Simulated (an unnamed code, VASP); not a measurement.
## One calculation of Li2CaO2, two programs

```
Li Ca O
1.0
     3.35970    0.00000    0.00000
    -1.67985    2.90959    0.00000
     0.00000    0.00000    5.47177
Li Ca O
2 1 2
Cartesian
  0.0000 1.9397 4.8368
  1.6799 0.9699 0.6350
  0.0000 0.0000 2.7359
  0.0000 1.9397 1.3337
  1.6799 0.9699 4.1381
```

Alike in both runs: task relaxation of cell and atoms; functional PBE; k mesh 6 × 6 × 4; occupations gaussian, width 0.1 eV; no spin polarisation.

|  | VASP | unnamed code |
| --- | --- | --- |
| version | VASP 6.6.1 | unnamed code |
| potentials or method | VASP PAW PBE potentials, release 64 (Li_sv, Ca_sv, O) | scalar-relativistic, plane waves, PAW |
| plane-wave cutoff (eV) | 600 | 420 |
| valence electrons in the cell | 28 | 28 |

The unnamed code gave:

- gap on the k mesh at the Fermi level, each at its own relaxed structure (eV): 4.67
- relaxed volume (Å³/atom): 10.70
- relaxed length of the cell vector where the two differ most in proportion (Å): 3.360

Q: What did VASP give for the same quantities?

A: gap on the k mesh at the Fermi level, each at its own relaxed structure (eV): 4.66; relaxed volume (Å³/atom): 10.70; relaxed length of the cell vector where the two differ most in proportion (Å): 3.360.

Noted on VASP's run: the cutoff is under 1.25 times that of the potentials, so the pressure is a little rough; the relaxation stopped at its first step, so nothing moved.

Time and hardware:

- unnamed code: 2.7 s of wall time on 1 thread of an Arm Neoverse V2, started by `dft run input.yaml --threads 1 --pin off --max-ram 2048MiB --backend cpu --events-out ev --progress --plain --runs-dir out`.

Each run was timed once on a shared host, so it is rough. The unnamed code's time covers its whole relaxation, of 2 steps. The unnamed code was a development build. These times show the scale of the cost.
